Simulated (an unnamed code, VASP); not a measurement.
# Te: VASP beside the unnamed code

```
Te
1.0
     5.47104    0.00000    0.00000
     0.00000    8.36934    0.00000
     0.00000    0.00000    3.08032
Te
4
Cartesian
  4.4357 0.8949 0.7273
  3.7708 5.0796 2.3530
  1.0353 7.4744 0.7273
  1.7002 3.2898 2.3530
```

Alike in both runs: task relaxation of cell and atoms; functional r2SCAN; k mesh 8 × 6 × 16; occupations gaussian, width 0.1 eV; no spin polarisation.

|  | VASP | unnamed code |
| --- | --- | --- |
| version | VASP 6.6.1 | unnamed code |
| potentials or method | VASP PAW PBE potentials, release 64 (Te) | scalar-relativistic, plane waves, PAW |
| plane-wave cutoff (eV) | 550 | 500 |
| valence electrons in the cell | 24 | 64 |

```csv
,VASP,unnamed code,unnamed code less VASP
"gap on the k mesh at the Fermi level, each at its own relaxed structure (eV)",none,none,-
relaxed volume (Å³/atom),34.94,34.08,-0.865
relaxed length of the cell vector where the two differ most in proportion (Å),5.353,4.665,-0.6878
```

VASP's potentials were made for PBE, not for r2SCAN. A gap of «none» marks a metal or a gap that the smearing closes. One of these differences is far larger than is usual between the two programs; its cause wasn't traced. VASP's potentials hold 24 valence electrons a cell and the unnamed code's 64, so a difference there can come from the potentials and not from the codes.

Spin-orbit coupling is off throughout.
